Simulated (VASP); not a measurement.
# CuAu (Pmm2) in VASP: further runs

Runs on CuAu. Level: PBEsol. Tasks: single point.

Program: VASP 6.6.1. These are calculated values, not measurements. Logs are shortened: lines on timing, memory, paths and dates and some standing lists are left out, and cuts for length are marked.

**1. The cell of the first run**

The structure is orthorhombic, space group Pmm2 (No. 25). The conventional cell has a = 2.800 Å, b = 3.670 Å, c = 2.800 Å, α = 90.00°, β = 90.00°, γ = 90.00°. Within 3.4 Å of Cu (site symmetry mm2) lie 8 Au at 2.56 to 2.87 Å and 4 Cu at 2.80 Å. Within 3.4 Å of Au (site symmetry mm2) lie 8 Cu at 2.56 to 2.87 Å and 4 Au at 2.80 Å.

**2. Single point, PBEsol (atom 2 (Au) moved by (-0.300, +0.000) A along y and z)**

The input, INCAR:

```
SYSTEM = CuAu
PREC = Accurate
ENCUT = 600
EDIFF = 1E-6
ISMEAR = 0
SIGMA = 0.15
LREAL = .FALSE.
LASPH = .TRUE.
NELM = 120
ALGO = Normal
ISIF = 2
LWAVE = .FALSE.
LCHARG = .TRUE.
GGA = PS
LELF = .TRUE.
LVHAR = .TRUE.
NBANDS = 18
GGA_COMPAT = .FALSE.
```

The input, KPOINTS:

```
regular mesh
0
G
  18 18 14
  0 0 0
```

The input, POSCAR:

```
CuAu
1.0
    2.8000000000      0.0000000000      0.0000000000
    0.0000000000      2.8000000000      0.0000000000
    0.0000000000      0.0000000000      3.6700000000
Cu Au
1 1
Direct
    0.5000000000      0.5000000000      0.5000000000
    0.0000000000     -0.1071428571      0.0000000000
```

Potentials or basis: VASP PAW PBE potentials, release 64 (Cu, Au).

The run is started by

```sh
> cat potpaw_PBE.64/Cu/POTCAR potpaw_PBE.64/Au/POTCAR > POTCAR
> mpirun -np 1 vasp_std > vasp.out
```

OUTCAR:

```text
SYSTEM = CuAu
   PREC = Accurate
   ENCUT = 600
   EDIFF = 1E-6
   ISMEAR = 0
   LREAL = .FALSE.
   LASPH = .TRUE.
   NELM = 120
   ISIF = 2
   GGA = PS

 ion  position               nearest neighbor table
   1  0.500  0.500  0.500-   2 2.56   2 2.56   2 2.56   2 2.56   2 2.87   2 2.87   2 2.87   2 2.87

   2  0.000  0.893  0.000-   1 2.56   1 2.56   1 2.56   1 2.56   1 2.87   1 2.87   1 2.87   1 2.87

  LATTYP: Found a simple tetragonal cell.
 ALAT       =     2.8000000000
 C/A-ratio  =     1.3107142857

  Lattice vectors:

 A1 = (   2.8000000000,   0.0000000000,   0.0000000000)
 A2 = (   0.0000000000,   2.8000000000,   0.0000000000)
 A3 = (   0.0000000000,   0.0000000000,   3.6700000000)

Analysis of symmetry for initial positions (statically):
=====================================================================
 Subroutine PRICEL returns:
 Original cell was already a primitive cell.

 Routine SETGRP: Setting up the symmetry group for a
 simple tetragonal supercell.

 Subroutine GETGRP returns: Found  4 space group operations
 (whereof  4 operations were pure point group operations)
 out of a pool of 16 trial point group operations.

The static configuration has the point symmetry C_2v.

Analysis of symmetry for dynamics (positions and initial velocities):
=====================================================================
 Subroutine PRICEL returns:
 Original cell was already a primitive cell.

 Routine SETGRP: Setting up the symmetry group for a
 simple tetragonal supercell.

 Subroutine GETGRP returns: Found  4 space group operations
 (whereof  4 operations were pure point group operations)
 out of a pool of 16 trial point group operations.

The dynamic configuration has the point symmetry C_2v.

 Subroutine INISYM returns: Found  4 space group operations
 (whereof  4 operations are pure point group operations),
 and found     1 'primitive' translations

----------------------------------------------------------------------------------------

                                     Primitive cell

  volume of cell :      28.7728

  direct lattice vectors                    reciprocal lattice vectors
     2.800000000  0.000000000  0.000000000     0.357142857  0.000000000  0.000000000
     0.000000000  2.800000000  0.000000000     0.000000000  0.357142857  0.000000000
     0.000000000  0.000000000  3.670000000     0.000000000  0.000000000  0.272479564

  length of vectors
     2.800000000  2.800000000  3.670000000     0.357142857  0.357142857  0.272479564

  position of ions in fractional coordinates (direct lattice)
     0.500000000  0.500000000  0.500000000
     0.000000000  0.892857143  0.000000000

  ion indices of the primitive-cell ions
   primitive index   ion index
                 1           1
                 2           2

----------------------------------------------------------------------------------------

 KPOINTS: regular mesh

Automatic generation of k-mesh.
 Grid dimensions read from file:
 generate k-points for:   18   18   14

 Generating k-lattice:

  Cartesian coordinates                     Fractional coordinates (reciprocal lattice)
     0.019841270  0.000000000  0.000000000     0.055555556  0.000000000  0.000000000
     0.000000000  0.019841270  0.000000000     0.000000000  0.055555556  0.000000000
     0.000000000  0.000000000  0.019462826     0.000000000  0.000000000  0.071428571

  Length of vectors
     0.019841270  0.019841270  0.019462826

  Shift w.r.t. Gamma in fractional coordinates (k-lattice)
     0.000000000  0.000000000  0.000000000

 Subroutine IBZKPT returns following result:
 ===========================================

 Found    800 irreducible k-points:

 Following reciprocal coordinates:
            Coordinates               Weight
  0.000000  0.000000  0.000000      1.000000
  0.055556  0.000000  0.000000      2.000000
  0.000000  0.055556  0.000000      2.000000
  0.111111  0.000000  0.000000      2.000000
  0.000000  0.111111  0.000000      2.000000
  0.166667  0.000000  0.000000      2.000000
[... 16 lines left out ...]
  0.166667  0.055556  0.000000      4.000000
 -0.055556  0.166667  0.000000      4.000000
 [... further k-points ...]
   k-points           NKPTS =    800   k-points in BZ     NKDIM =    800   number of bands    NBANDS=     18
   number of dos      NEDOS =    301   number of ions     NIONS =      2
   total plane-waves  NPLWV =  17280
   dimension x,y,z NGX =    24 NGY =   24 NGZ =   30
   dimension x,y,z NGXF=    48 NGYF=   48 NGZF=   60
   ions per type =               1   1
   NGX,Y,Z   is equivalent  to a cutoff of  14.25, 14.25, 13.59 a.u.
   NGXF,Y,Z  is equivalent  to a cutoff of  28.50, 28.50, 27.18 a.u.
 SYSTEM =  CuAu
   PREC   = accura    normal or accurate (medium, high low for compatibility)
   ISTART =      0    job   : 0-new  1-cont  2-samecut
   ICHARG =      2    charge: 1-file 2-atom 10-const
   ISPIN  =      1    spin polarized calculation?
   LNONCOLLINEAR =      F non collinear calculations
   LSORBIT =      F    spin-orbit coupling
   LASPH  =      T    aspherical Exc in radial PAW
   ENCUT  =  600.0 eV  44.10 Ry    6.64 a.u.   5.59  5.59  7.33*2*pi/ulx,y,z
   NELM   =    120;   NELMIN=  2; NELMDL= -5     # of ELM steps
   EDIFF  = 0.1E-05   stopping-criterion for ELM
   LREAL  =      F    real-space projection
   EDIFFG = 0.1E-04   stopping-criterion for IOM
   NSW    =      0    number of steps for IOM
   IBRION =     -1    ionic relax: 0-MD 1-quasi-New 2-CG
   NFREE  =      0    steps in history (QN), initial steepest desc. (CG)
   ISIF   =      2    stress and relaxation
   ISYM   =      2    0-nonsym 1-usesym 2-fastsym
   POTIM  = 0.5000    time-step for ionic-motion
   TEBEG  =    0.0;   TEEND  =   0.0 temperature during run
   PSTRESS=    0.0 pullay stress
   NELECT =      22.0000    total number of electrons
   NUPDOWN=      -1.0000    fix difference up-down
   EMIN   =  10.00;   EMAX   =-10.00  energy-range for DOS
   EFERMI =   0.00;   METHOD = LEGACY
   ISMEAR =     0;   SIGMA  =   0.15  broadening in eV -4-tet -1-fermi 0-gaus
   EFERMI_NEDOS =   21; number of points for ismear=-14 and -15
   IALGO  =     38    algorithm
   IMIX   =      4    mixing-type and parameters
     AMIX     =   0.40;   BMIX     =  1.00
     AMIX_MAG =   1.60;   BMIX_MAG =  1.00
  volume/ion in A,a.u.               =      14.39        97.08
  Fermi-wavevector in a.u.,A,eV,Ry     =   1.497000  2.828919 30.490762  2.241008
  Thomas-Fermi vector in A             =   2.608944
   LORBIT       =      0    0 simple, 1 ext, 2 COOP (PROOUT), +10 PAW based schemes
   GGA     = PS    functional components
   LHFCALC =     F    Hartree Fock is set to
   AEXX    =    0.0000 exact exchange contribution
   IVDW    =     0    specifies the selected vdW correction
   LEPSILON=     F    determine dielectric tensor
   LRPA    =     F    only Hartree local field effects (RPA)
 non-spin polarized calculation
 Gauss-broadening in eV      SIGMA  =   0.15
  energy-cutoff  :      600.00
  volume of cell :       28.77
 maximum number of plane-waves:       980
   NGX = 11   NGY = 11   NGZ = 15

 number of electron      22.0000012 magnetization

 Free energy of the ion-electron system (eV)
  ---------------------------------------------------
  ext. energy  EPLUGINS =         0.00000000
  ---------------------------------------------------
  free energy    TOTEN  =        -8.20651728 eV

  energy without entropy =       -8.19938373  energy(sigma->0) =       -8.20295050

 E-fermi :   8.7252     XC(G=0): -12.8875

 val. band max:        8.7215756881   @ k =  -0.1667   0.3333   0.5000
 cond. band min:       8.7266221061   @ k =   0.5000   0.1667   0.0714
 fundamental gap:      0.0050464180
 Fermi energy:         8.7252355304

 k-point     1 :       0.0000    0.0000    0.0000
  band No.  band energies     occupation
      1      -1.2142      2.00000
      2       1.9895      2.00000
      3       2.1571      2.00000
      4       4.4259      2.00000
      5       4.7519      2.00000
      6       5.7464      2.00000
[... 10 lines left out ...]
     17      25.6014      0.00000
     18      26.3959      0.00000

 k-point     2 :       0.0556    0.0000    0.0000
  band No.  band energies     occupation
      1      -1.1403      2.00000
      2       2.0423      2.00000
      3       2.1804      2.00000
      4       4.3807      2.00000
      5       4.7604      2.00000
      6       5.6751      2.00000
[... 10 lines left out ...]
     17      26.2008      0.00000
     18      26.4062      0.00000

 k-point     3 :       0.0000    0.0556    0.0000
  band No.  band energies     occupation
      1      -1.1424      2.00000
      2       2.0153      2.00000
      3       2.2099      2.00000
      4       4.4405      2.00000
      5       4.7012      2.00000
      6       5.7340      2.00000
[... 10 lines left out ...]
     17      25.5800      0.00000
     18      26.4372      0.00000

 k-point     4 :       0.1111    0.0000    0.0000
  band No.  band energies     occupation
      1      -0.9230      2.00000
      2       2.1757      2.00000
      3       2.2704      2.00000
      4       4.2495      2.00000
      5       4.7839      2.00000
      6       5.5360      2.00000
[... 375 lines left out ...]
      4       4.4139      2.00000
      5       4.5781      2.00000
      6       5.5678      2.00000
[... 10 lines left out ...]
     17      26.5439      0.00000
     18      26.8880      0.00000

 k-point    23 :       0.1667    0.0556    0.0000
  band No.  band energies     occupation
      1      -0.5037      2.00000
      2       2.3534      2.00000
      3       2.5239      2.00000
      4       4.0471      2.00000
      5       4.7611      2.00000
      6       5.3021      2.00000
[... 10 lines left out ...]
     17      26.2051      0.00000
     18      27.7882      0.00000

 k-point    24 :      -0.0556    0.1667    0.0000
  band No.  band energies     occupation
      1      -0.5215      2.00000
      2       2.2461      2.00000
      3       2.6520      2.00000
      4       4.2973      2.00000
      5       4.5220      2.00000
      6       5.4109      2.00000
[... 10 lines left out ...]
     17      26.4238      0.00000
     18      27.9238      0.00000

 [... further k-points ...]

------------------------ aborting loop because EDIFF is reached ----------------------------------------

  FORCE on cell =-STRESS in cart. coord.  units (eV):
  Direction    XX          YY          ZZ          XY          YZ          ZX
  --------------------------------------------------------------------------------------
  -------------------------------------------------------------------------------------
  Total        0.4952596     -0.3270485      0.8780838      0.0000000      0.0000000      0.0000000
  in kB       27.5779095    -18.2112873     48.8949976      0.0000000      0.0000000      0.0000000
  external PRESSURE =      19.4205399 kB  Pullay stress =       0.0000000 kB

 VOLUME and BASIS-vectors are now :
 -----------------------------------------------------------------------------
  energy-cutoff  :      600.00
  volume of cell :       28.77
      direct lattice vectors                 reciprocal lattice vectors
     2.800000000  0.000000000  0.000000000     0.357142857  0.000000000  0.000000000
     0.000000000  2.800000000  0.000000000     0.000000000  0.357142857  0.000000000
     0.000000000  0.000000000  3.670000000     0.000000000  0.000000000  0.272479564

 POSITION                                       TOTAL-FORCE (eV/Angst)
 -----------------------------------------------------------------------------------
      1.40000      1.40000      1.83500         0.000000     -0.983477      0.000000
      0.00000      2.50000      0.00000         0.000000      0.983477      0.000000
 -----------------------------------------------------------------------------------
    total drift:                                0.000000     -0.000417     -0.000000

  FREE ENERGIE OF THE ION-ELECTRON SYSTEM (eV)
  ---------------------------------------------------
  free  energy   TOTEN  =        -8.2065172795 eV

  energy  without entropy=       -8.1993837278  energy(sigma->0) =       -8.20295050
```

Run time: 12 min. Hardware: 1 thread of Oxide Virtual Turin-like, shared host; peak memory 0.57 GiB.

What came out:

| Item | Value |
| --- | --- |
| Free energy | -8.2065 eV |
| Pressure | 1.9 GPa |
| Largest force | 0.983 eV/Å |
| Band gap on the k mesh | zero (bands 11 and 12 overlap by 6.92 eV) |

Forces in eV/Å, atoms in the order of the input:
```
Cu   0.000 -0.983  0.000
Au   0.000  0.983  0.000
```

Caveat: the cell differs from its parent crystal (atom 2 (Au) moved by (-0.300, +0.000) A along y and z); the stress differs along the axes, from -2 to 5 GPa; the PAW data sets were made with another functional, which shifts forces and pressure a little; spin-orbit coupling is left out, which moves the levels of the heavy elements.

**3. Single point, PBEsol (atom 2 (Au) moved by (-0.150, +0.000) A along y and z)**

The input, INCAR:

```
SYSTEM = CuAu
ALGO     = Normal         ! electronic algorithm
EDIFF    = 1E-6           ! SCF threshold, eV
ENCUT    = 600            ! plane-wave cutoff, eV
GGA      = PS             ! functional
GGA_COMPAT= .FALSE.      
ISIF     = 2              ! what is computed and relaxed
ISMEAR   = 0              ! smearing method
LASPH    = .TRUE.         ! aspherical terms in the spheres
LCHARG   = .TRUE.         ! write CHGCAR
LELF     = .TRUE.         ! ELF
LREAL    = .FALSE.        ! projectors in reciprocal space
LVHAR    = .TRUE.       
LWAVE    = .FALSE.        ! write WAVECAR
NBANDS   = 18             ! bands
NELM     = 120            ! most SCF steps
PREC     = Accurate       ! precision mode
SIGMA    = 0.15           ! smearing width, eV
```

The input, KPOINTS:

```
k-points
0
G
  18 18 14
  0 0 0
```

Changes to POSCAR since step 2:

```diff
@@ -9,2 +9,2 @@
     0.5000000000      0.5000000000      0.5000000000
-    0.0000000000     -0.1071428571      0.0000000000
+    0.0000000000     -0.0535714286      0.0000000000
```

Potentials or basis: VASP PAW PBE potentials, release 64 (Cu, Au).

The run is started by

```sh
> cat potpaw_PBE.64/Cu/POTCAR potpaw_PBE.64/Au/POTCAR > POTCAR
> mpirun -np 1 vasp_std > vasp.out
```

It took 13 min on 1 thread of Oxide Virtual Turin-like, shared host; peak memory 0.56 GiB.

The run converged. Its results:

```yaml
Free_energy: -8.3194 eV
Pressure: -0.9 GPa
Largest_force: 0.511 eV/Å
Band_gap_on_the_k_mesh: zero (bands 11 and 12 overlap by 7.24 eV)
```

Forces in eV/Å, atoms in the order of the input:
```
Cu   0.000 -0.511  0.000
Au   0.000  0.511  0.000
```

Stress tensor (GPa, compression positive):
```
-0.52  0.00  0.00
 0.00 -1.68  0.00
 0.00  0.00 -0.46
```

Levels at points of the mesh, in eV from the Fermi level:
| k point | band 9 | band 10 | band 11 | band 12 | band 13 | band 14 |
| --- | --- | --- | --- | --- | --- | --- |
| (0.00, 0.00, 0.00) | -1.73 | -1.54 | -1.45 | 2.04 | 8.10 | 10.02 |
| (0.50, 0.00, 0.00) | -2.39 | -2.19 | -0.88 | -0.14 | 9.42 | 9.52 |
| (0.00, 0.50, 0.00) | -2.44 | -2.12 | -0.94 | -0.07 | 9.32 | 9.33 |
| (0.50, 0.50, 0.00) | -1.39 | -1.39 | 0.62 | 0.65 | 5.15 | 6.86 |
| (0.00, 0.00, 0.50) | -2.35 | -2.30 | -2.27 | -1.97 | 13.86 | 14.47 |
| (0.50, 0.00, 0.50) | -1.66 | -1.62 | -1.15 | -1.13 | 2.71 | 4.45 |
| (0.00, 0.50, 0.50) | -1.62 | -1.56 | -1.08 | -1.06 | 2.67 | 4.40 |
| (0.50, 0.50, 0.50) | -1.65 | -1.64 | 5.26 | 5.39 | 5.41 | 6.30 |

Caveat: the cell differs from its parent crystal (atom 2 (Au) moved by (-0.150, +0.000) A along y and z); the PAW data sets were made with another functional, which shifts forces and pressure a little; spin-orbit coupling is left out, which moves the levels of the heavy elements.
